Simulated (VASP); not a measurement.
Write the native input for VASP 6.6.1 that does the following.

- Task: single point
- Functional: PBE
- Potentials or basis: VASP PAW PBE potentials, release 64 (B, N)
- Cutoff: 600 eV
- k mesh: 24 × 24 × 24
- Occupations: gaussian, width 0.01 eV
- Spin: no spin polarisation
- Dipole correction: no
- Further INCAR settings: ALGO = Normal; EDIFF = 1e-06; NBANDS = 11

The structure of BN lies in POSCAR:

```
BN
1.0
    0.0000000000      1.7458259400      1.7458259400
    1.7458259400      0.0000000000      1.7458259400
    1.7458259400      1.7458259400      0.0000000000
B N
1 1
Direct
    0.0000000000      0.0000000000      0.0000000000
    0.5000000000      0.5000000000      0.5000000000
```

The input as run:

INCAR

```
ALGO     = Normal         # electronic algorithm
EDIFF    = 1E-6           # SCF threshold, eV
ENCUT    = 600            # plane-wave cutoff, eV
GGA      = PE             # functional
GGA_COMPAT= False        
ISIF     = 2              # what is computed and relaxed
ISMEAR   = 0              # smearing method
LASPH    = True           # aspherical terms in the spheres
LCHARG   = False          # write CHGCAR
LREAL    = False          # projectors in reciprocal space
LWAVE    = False          # write WAVECAR
NBANDS   = 11             # bands
NELM     = 120            # most SCF steps
PREC     = Accurate       # precision mode
SIGMA    = 0.01           # smearing width, eV
```

KPOINTS

```
k-points
0
Gamma
  24 24 24
```

Potentials or basis: VASP PAW PBE potentials, release 64 (B, N).

The run is started by

```bash
$ cat potpaw_PBE.64/B/POTCAR potpaw_PBE.64/N/POTCAR > POTCAR
$ mpirun -np 1 vasp_std > vasp.out
```

Results of the run:

The pressure is 3.6 GPa and the band gap on the k mesh is 1.20 eV, indirect (least direct gap 5.85 eV).

Run time: 23 s on 1 thread of Intel(R) Xeon(R) Platinum 8559C (Emerald Rapids), with other jobs on the host, peak memory 0.17 GiB.
